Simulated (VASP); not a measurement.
# Mo (Cmme) in VASP: a series of runs

Runs on Mo. Level: PBEsol. Tasks: single point.

Program: VASP 6.6.1. These are calculated values, not measurements. Logs are shortened: lines on timing, memory, paths and dates and some standing lists are left out, and cuts for length are marked.

## 1. The cell of the first run

Symmetry: Cmme, No. 67, orthorhombic system. The conventional cell has a = 3.142 Å, b = 4.443 Å, c = 9.387 Å, α = 90.00°, β = 90.00°, γ = 90.00°. Within 3.6 Å of Mo (site symmetry mm2) lie 14 Mo at 2.72 to 3.51 Å. Mo (site symmetry mm2) has 14 Mo at 2.72 to 3.14 Å within 3.6 Å.

## 2. Single point, PBEsol (the distance across one plane changed)

File INCAR:

```
PREC = Accurate
ENCUT = 520
EDIFF = 1E-7
ISMEAR = 0
SIGMA = 0.15
LREAL = False
LASPH = True
NELM = 100
ALGO = Fast
ISIF = 2
LWAVE = False
LCHARG = False
GGA = PS
NBANDS = 36
```

File KPOINTS:

```
regular mesh
0
Gamma
  18 18 6
```

File POSCAR:

```
Mo
1.0
   -1.5710000000      1.5710000000     -1.5710000000
   -1.5710000000     -1.5710000000      1.5710000000
    0.0000000000      6.6375533906      6.6375533906
Mo
4
Direct
    0.0000000000      0.0000000000      0.8283925833
    0.5000000000      0.5000000000      0.1183417976
    0.0000000000      0.0000000000      0.3550253928
    0.5000000000      0.5000000000      0.5917089881
```

Potentials or basis: VASP PAW PBE potentials, release 64 (Mo_sv).

Launch:

```sh
cat potpaw_PBE.64/Mo_sv/POTCAR > POTCAR
mpirun -np 1 vasp_std > vasp.out
```

OUTCAR:

```text
PREC = Accurate
   ENCUT = 520
   EDIFF = 1E-7
   ISMEAR = 0
   LREAL = False
   LASPH = True
   NELM = 100
   ISIF = 2
   GGA = PS

 ion  position               nearest neighbor table
   1  0.000  0.000  0.828-   4 2.72   4 2.72   4 3.14   4 3.14   2 3.14   2 3.14
   2  0.500  0.500  0.118-   3 2.72   3 2.72   3 3.14   3 3.14   1 3.14   1 3.14
   3  0.000  0.000  0.355-   2 2.72   2 2.72   4 2.72   4 2.72   2 3.14   2 3.14   4 3.14   4 3.14

   4  0.500  0.500  0.592-   1 2.72   1 2.72   3 2.72   3 2.72   1 3.14   1 3.14   3 3.14   3 3.14

  LATTYP: Found a base centered orthorhombic cell.
 ALAT       =     3.1420000000
 B/A-ratio  =     1.4142135624
 C/A-ratio  =     2.9875614341

  Lattice vectors:

 A1 = (  -1.5710000000,   1.5710000000,  -1.5710000000)
 A2 = (  -1.5710000000,  -1.5710000000,   1.5710000000)
 A3 = (   0.0000000000,   6.6375533906,   6.6375533906)

Analysis of symmetry for initial positions (statically):
=====================================================================
 Subroutine PRICEL returns:
 Original cell was already a primitive cell.

 Routine SETGRP: Setting up the symmetry group for a
 base centered orthorhombic supercell.

 Subroutine GETGRP returns: Found  8 space group operations
 (whereof  4 operations were pure point group operations)
 out of a pool of  8 trial point group operations.

The static configuration has the point symmetry C_2v.
 The point group associated with its full space group is D_2h.

Analysis of symmetry for dynamics (positions and initial velocities):
=====================================================================
 Subroutine PRICEL returns:
 Original cell was already a primitive cell.

 Routine SETGRP: Setting up the symmetry group for a
 base centered orthorhombic supercell.

 Subroutine GETGRP returns: Found  8 space group operations
 (whereof  4 operations were pure point group operations)
 out of a pool of  8 trial point group operations.

The dynamic configuration has the point symmetry C_2v.
 The point group associated with its full space group is D_2h.

 Subroutine INISYM returns: Found  8 space group operations
 (whereof  4 operations are pure point group operations),
 and found     1 'primitive' translations

----------------------------------------------------------------------------------------

                                     Primitive cell

  volume of cell :      65.5270

  direct lattice vectors                    reciprocal lattice vectors
    -1.571000000  1.571000000 -1.571000000    -0.318268619  0.159134309 -0.159134309
    -1.571000000 -1.571000000  1.571000000    -0.318268619 -0.159134309  0.159134309
     0.000000000  6.637553391  6.637553391     0.000000000  0.075328961  0.075328961

  length of vectors
     2.721051819  2.721051819  9.386918026     0.389797858  0.389797858  0.106531238

  position of ions in fractional coordinates (direct lattice)
     0.000000000  0.000000000  0.828392583
     0.500000000  0.500000000  0.118341798
     0.000000000  0.000000000  0.355025393
     0.500000000  0.500000000  0.591708988

  ion indices of the primitive-cell ions
   primitive index   ion index
                 1           1
                 2           2
                 3           3
                 4           4

----------------------------------------------------------------------------------------

 KPOINTS: regular mesh

Automatic generation of k-mesh.
 Grid dimensions read from file:
 generate k-points for:   18   18    6

 Generating k-lattice:

  Cartesian coordinates                     Fractional coordinates (reciprocal lattice)
    -0.017681590  0.008840795 -0.008840795     0.055555556  0.000000000  0.000000000
    -0.017681590 -0.008840795  0.008840795     0.000000000  0.055555556  0.000000000
     0.000000000  0.012554827  0.012554827     0.000000000  0.000000000  0.166666667

  Length of vectors
     0.021655437  0.021655437  0.017755206

  Shift w.r.t. Gamma in fractional coordinates (k-lattice)
     0.000000000  0.000000000  0.000000000

 Subroutine IBZKPT returns following result:
 ===========================================

 Found    364 irreducible k-points:

 Following reciprocal coordinates:
            Coordinates               Weight
  0.000000  0.000000  0.000000      1.000000
  0.055556  0.000000  0.000000      4.000000
  0.111111  0.000000  0.000000      4.000000
  0.166667  0.000000  0.000000      4.000000
  0.222222  0.000000  0.000000      4.000000
  0.277778  0.000000  0.000000      4.000000
[... 16 lines left out ...]
 -0.277778  0.055556  0.000000      4.000000
 -0.222222  0.055556  0.000000      4.000000
 [... further k-points ...]
   k-points           NKPTS =    364   k-points in BZ     NKDIM =    364   number of bands    NBANDS=     36
   number of dos      NEDOS =    301   number of ions     NIONS =      4
   total plane-waves  NPLWV =  28000
   dimension x,y,z NGX =    20 NGY =   20 NGZ =   70
   dimension x,y,z NGXF=    40 NGYF=   40 NGZF=  140
   ions per type =               4
   NGX,Y,Z   is equivalent  to a cutoff of  12.22, 12.22, 12.40 a.u.
   NGXF,Y,Z  is equivalent  to a cutoff of  24.44, 24.44, 24.79 a.u.
 SYSTEM =  unknown system
   PREC   = accura    normal or accurate (medium, high low for compatibility)
   ISTART =      0    job   : 0-new  1-cont  2-samecut
   ICHARG =      2    charge: 1-file 2-atom 10-const
   ISPIN  =      1    spin polarized calculation?
   LNONCOLLINEAR =      F non collinear calculations
   LSORBIT =      F    spin-orbit coupling
   LASPH  =      T    aspherical Exc in radial PAW
   ENCUT  =  520.0 eV  38.22 Ry    6.18 a.u.   5.06  5.06 17.45*2*pi/ulx,y,z
   NELM   =    100;   NELMIN=  2; NELMDL= -5     # of ELM steps
   EDIFF  = 0.1E-06   stopping-criterion for ELM
   LREAL  =      F    real-space projection
   EDIFFG = 0.1E-05   stopping-criterion for IOM
   NSW    =      0    number of steps for IOM
   IBRION =     -1    ionic relax: 0-MD 1-quasi-New 2-CG
   NFREE  =      0    steps in history (QN), initial steepest desc. (CG)
   ISIF   =      2    stress and relaxation
   ISYM   =      2    0-nonsym 1-usesym 2-fastsym
   POTIM  = 0.5000    time-step for ionic-motion
   TEBEG  =    0.0;   TEEND  =   0.0 temperature during run
   PSTRESS=    0.0 pullay stress
   NELECT =      56.0000    total number of electrons
   NUPDOWN=      -1.0000    fix difference up-down
   EMIN   =  10.00;   EMAX   =-10.00  energy-range for DOS
   EFERMI =   0.00;   METHOD = LEGACY
   ISMEAR =     0;   SIGMA  =   0.15  broadening in eV -4-tet -1-fermi 0-gaus
   EFERMI_NEDOS =   21; number of points for ismear=-14 and -15
   IALGO  =     68    algorithm
   IMIX   =      4    mixing-type and parameters
     AMIX     =   0.40;   BMIX     =  1.00
     AMIX_MAG =   1.60;   BMIX_MAG =  1.00
  volume/ion in A,a.u.               =      16.38       110.55
  Fermi-wavevector in a.u.,A,eV,Ry     =   1.553570  2.935821 32.838729  2.413578
  Thomas-Fermi vector in A             =   2.657781
   LORBIT       =      0    0 simple, 1 ext, 2 COOP (PROOUT), +10 PAW based schemes
   GGA     = PS    functional components
   LHFCALC =     F    Hartree Fock is set to
   AEXX    =    0.0000 exact exchange contribution
   IVDW    =     0    specifies the selected vdW correction
   LEPSILON=     F    determine dielectric tensor
   LRPA    =     F    only Hartree local field effects (RPA)
 non-spin polarized calculation
 RMM-DIIS sequential band-by-band and
 Gauss-broadening in eV      SIGMA  =   0.15
  energy-cutoff  :      520.00
  volume of cell :       65.53
 maximum number of plane-waves:      1794
   NGX = 11   NGY = 11   NGZ = 35

 number of electron      55.9999993 magnetization

 Free energy of the ion-electron system (eV)
  ---------------------------------------------------
  ext. energy  EPLUGINS =         0.00000000
  ---------------------------------------------------
  free energy    TOTEN  =       -46.52247703 eV

  energy without entropy =      -46.48769477  energy(sigma->0) =      -46.50508590

 E-fermi :  11.7242     XC(G=0): -13.2374

 val. band max:       11.7220139573   @ k =  -0.3889   0.2778   0.3333
 cond. band min:      11.7251412263   @ k =  -0.4444   0.0556   0.1667
 fundamental gap:      0.0031272689
 Fermi energy:        11.7241777058

 k-point     1 :       0.0000    0.0000    0.0000
  band No.  band energies     occupation
      1     -49.4766      2.00000
      2     -49.4066      2.00000
      3     -49.3367      2.00000
      4     -49.2448      2.00000
      5     -24.0918      2.00000
      6     -23.6428      2.00000
[... 28 lines left out ...]
     35      13.4211      0.00000
     36      13.6014      0.00000

 k-point     2 :       0.0556    0.0000    0.0000
  band No.  band energies     occupation
      1     -49.4708      2.00000
      2     -49.4021      2.00000
      3     -49.3331      2.00000
      4     -49.2424      2.00000
      5     -24.0801      2.00000
      6     -23.6449      2.00000
[... 28 lines left out ...]
     35      13.4026      0.00000
     36      13.6360      0.00000

 k-point     3 :       0.1111    0.0000    0.0000
  band No.  band energies     occupation
      1     -49.4541      2.00000
      2     -49.3889      2.00000
      3     -49.3228      2.00000
      4     -49.2356      2.00000
      5     -24.0461      2.00000
      6     -23.6543      2.00000
[... 28 lines left out ...]
     35      13.3084      0.00000
     36      13.8051      0.00000
[... 742 lines left out ...]
 k-point    23 :      -0.2778    0.0556    0.0000
  band No.  band energies     occupation
      1     -49.3665      2.00000
      2     -49.3182      2.00000
      3     -49.2654      2.00000
      4     -49.1954      2.00000
      5     -23.8969      2.00000
      6     -23.7846      2.00000
[... 28 lines left out ...]
     35      13.8271      0.00000
     36      14.0794      0.00000

 k-point    24 :      -0.2222    0.0556    0.0000
  band No.  band energies     occupation
      1     -49.4019      2.00000
      2     -49.3452      2.00000
      3     -49.2857      2.00000
      4     -49.2071      2.00000
      5     -23.9545      2.00000
      6     -23.6941      2.00000
[... 28 lines left out ...]
     35      13.3896      0.00000
     36      13.9371      0.00000

 [... further k-points ...]
[... 5 lines left out ...]
  --------------------------------------------------------------------------------------
  -------------------------------------------------------------------------------------
  Total       -3.5083858     -5.2237710     -5.2237710      0.0000000     -1.3937130     -0.0000000
  in kB      -85.7822713   -127.7245321   -127.7245321      0.0000000    -34.0771725     -0.0000000
  external PRESSURE =    -113.7437785 kB  Pullay stress =       0.0000000 kB

 VOLUME and BASIS-vectors are now :
 -----------------------------------------------------------------------------
  energy-cutoff  :      520.00
  volume of cell :       65.53
      direct lattice vectors                 reciprocal lattice vectors
    -1.571000000  1.571000000 -1.571000000    -0.318268619  0.159134309 -0.159134309
    -1.571000000 -1.571000000  1.571000000    -0.318268619 -0.159134309  0.159134309
     0.000000000  6.637553391  6.637553391     0.000000000  0.075328961  0.075328961

 POSITION                                       TOTAL-FORCE (eV/Angst)
 -----------------------------------------------------------------------------------
      0.00000      5.49850      5.49850        -0.000000      0.978099      0.978099
     -1.57100      0.78550      0.78550         0.000000     -0.978099     -0.978099
      0.00000      2.35650      2.35650         0.000000     -0.105318     -0.105318
     -1.57100      3.92750      3.92750         0.000000      0.105318      0.105318
 -----------------------------------------------------------------------------------
    total drift:                                0.000000     -0.000026     -0.000026

  FREE ENERGIE OF THE ION-ELECTRON SYSTEM (eV)
  ---------------------------------------------------
  free  energy   TOTEN  =       -46.5224770282 eV

  energy  without entropy=      -46.4876947738  energy(sigma->0) =      -46.50508590
```

Run time: 24 min. Hardware: 1 thread of AMD EPYC 7R43 (Zen 3), shared host; peak memory 0.58 GiB.

Results:

```yaml
Free_energy: -46.5225 eV
Pressure: -11.4 GPa
Largest_force: 1.383 eV/Å
Band_gap_on_the_k_mesh: zero (bands 28 and 29 overlap by 2.40 eV)
```

Forces on the atoms (eV/Å):
```
Mo   0.000  0.978  0.978
Mo   0.000 -0.978 -0.978
Mo   0.000 -0.105 -0.105
Mo   0.000  0.105  0.105
```

Stress tensor (GPa, compression positive):
```
 -8.58   0.00   0.00
  0.00 -12.77  -3.41
  0.00  -3.41 -12.77
```

Levels at points of the mesh, in eV from the Fermi level:
```
           k point  band 25  band 26  band 27  band 28  band 29  band 30  band 31  band 32
(0.00, 0.00, 0.00)    -1.52    -1.38    -1.36    -1.02     0.71     1.06     1.13     1.34
(0.50, 0.00, 0.00)    -1.57    -1.57     1.38     1.38     1.57     1.57     1.67     1.67
(0.50, 0.50, 0.00)    -1.13    -0.04     0.28     0.47     1.32     1.64     1.79     3.45
(0.00, 0.00, 0.50)    -1.65    -1.42    -0.83    -0.54     0.00     0.07     1.19     1.30
(0.50, 0.00, 0.50)    -0.40    -0.40    -0.06    -0.06     1.55     1.55     1.63     1.63
(0.50, 0.50, 0.50)    -1.35    -0.59     0.24     0.93     1.29     2.08     2.35     2.41
```

Caveat: the cell differs from its parent crystal (the distance across one plane changed); the cell stands under tension; the PAW data sets were made with another functional, which shifts forces and pressure a little.

## 3. Single point, PBEsol (the distance across one plane changed)

File INCAR:

```
PREC = Accurate ; ENCUT = 520
EDIFF = 1E-6 ; ISMEAR = 0
SIGMA = 0.15 ; LREAL = F
LASPH = T ; NELM = 100
ALGO = Fast ; ISIF = 2
LWAVE = F ; LCHARG = F
GGA = PS ; NBANDS = 36
```

File KPOINTS:

```
Automatic mesh
0
Gamma
  18 18 6
```

File POSCAR:

```
Mo
1.0
   -1.5710000000      1.5710000000     -1.5710000000
   -1.5710000000     -1.5710000000      1.5710000000
    0.0000000000      7.6982135624      7.6982135624
Mo
4
Direct
    0.0000000000      0.0000000000      0.7142566201
    0.5000000000      0.5000000000      0.1020366600
    0.0000000000      0.0000000000      0.3061099801
    0.5000000000      0.5000000000      0.5101833001
```

Potentials or basis: VASP PAW PBE potentials, release 64 (Mo_sv).

Launch:

```sh
cat potpaw_PBE.64/Mo_sv/POTCAR > POTCAR
mpirun -np 1 vasp_std > vasp.out
```

OUTCAR:

```text
PREC = Accurate
   ENCUT = 520
   EDIFF = 1E-6
   ISMEAR = 0
   LREAL = F
   LASPH = T
   NELM = 100
   ISIF = 2
   GGA = PS

 ion  position               nearest neighbor table
   1  0.000  0.000  0.714-   4 2.72   4 2.72   4 3.14   4 3.14
   2  0.500  0.500  0.102-   3 2.72   3 2.72   3 3.14   3 3.14
   3  0.000  0.000  0.306-   4 2.72   4 2.72   2 2.72   2 2.72   4 3.14   4 3.14   2 3.14   2 3.14

   4  0.500  0.500  0.510-   1 2.72   1 2.72   3 2.72   3 2.72   1 3.14   1 3.14   3 3.14   3 3.14

[... 1133 lines left out ...]
     36      11.4324      0.00000

 [... further k-points ...]
[... 5 lines left out ...]
  --------------------------------------------------------------------------------------
  -------------------------------------------------------------------------------------
  Total       -5.3866894     -5.5230456     -5.5230456      0.0000000     -0.2154532      0.0000000
  in kB     -113.5612600   -116.4358982   -116.4358982      0.0000000     -4.5421465      0.0000000
  external PRESSURE =    -115.4776855 kB  Pullay stress =       0.0000000 kB

 VOLUME and BASIS-vectors are now :
 -----------------------------------------------------------------------------
  energy-cutoff  :      520.00
  volume of cell :       76.00
      direct lattice vectors                 reciprocal lattice vectors
    -1.571000000  1.571000000 -1.571000000    -0.318268619  0.159134309 -0.159134309
    -1.571000000 -1.571000000  1.571000000    -0.318268619 -0.159134309  0.159134309
     0.000000000  7.698213562  7.698213562     0.000000000  0.064950134  0.064950134

 POSITION                                       TOTAL-FORCE (eV/Angst)
 -----------------------------------------------------------------------------------
      0.00000      5.49850      5.49850         0.000000     -0.108231     -0.108231
     -1.57100      0.78550      0.78550        -0.000000      0.108231      0.108231
      0.00000      2.35650      2.35650         0.000000     -0.378153     -0.378153
     -1.57100      3.92750      3.92750        -0.000000      0.378153      0.378153
 -----------------------------------------------------------------------------------
    total drift:                               -0.000000     -0.000016     -0.000016

  FREE ENERGIE OF THE ION-ELECTRON SYSTEM (eV)
  ---------------------------------------------------
  free  energy   TOTEN  =       -44.7081869818 eV

  energy  without entropy=      -44.6697961074  energy(sigma->0) =      -44.68899154
```

stdout:

```text
POSCAR found type information on POSCAR Mo
 POSCAR found :  1 types and       4 ions
 scaLAPACK will be used
 -----------------------------------------------------------------------------
|                                                                             |
|                                                                             |
|     You enforced a specific xc type in the INCAR file but a different       |
|     I HOPE YOU KNOW WHAT YOU ARE DOING!                                     |
|                                                                             |
 -----------------------------------------------------------------------------

 LDA part: xc-table for (Slater+PW92), standard interpolation
 POSCAR, INCAR and KPOINTS ok, starting setup
 FFT: planning ... GRIDC
 FFT: planning ... GRID_SOFT
 FFT: planning ... GRID
 WAVECAR not read
 entering main loop
```

Wall time 9.7 min (1 thread of Intel Xeon 6975P-C (Granite Rapids), shared host); peak memory 0.71 GiB.

What came out:

| Property | Result |
| --- | --- |
| Free energy | -44.7082 eV |
| Pressure | -11.5 GPa |
| Largest force | 0.535 eV/Å |
| Band gap on the k mesh | zero (bands 28 and 29 overlap by 2.28 eV) |

Forces in eV/Å, atoms in the order of the input:
```
Mo   0.000 -0.108 -0.108
Mo   0.000  0.108  0.108
Mo   0.000 -0.378 -0.378
Mo   0.000  0.378  0.378
```

Caveat: the cell differs from its parent crystal (the distance across one plane changed); the cell stands under tension; the PAW data sets were made with another functional, which shifts forces and pressure a little.
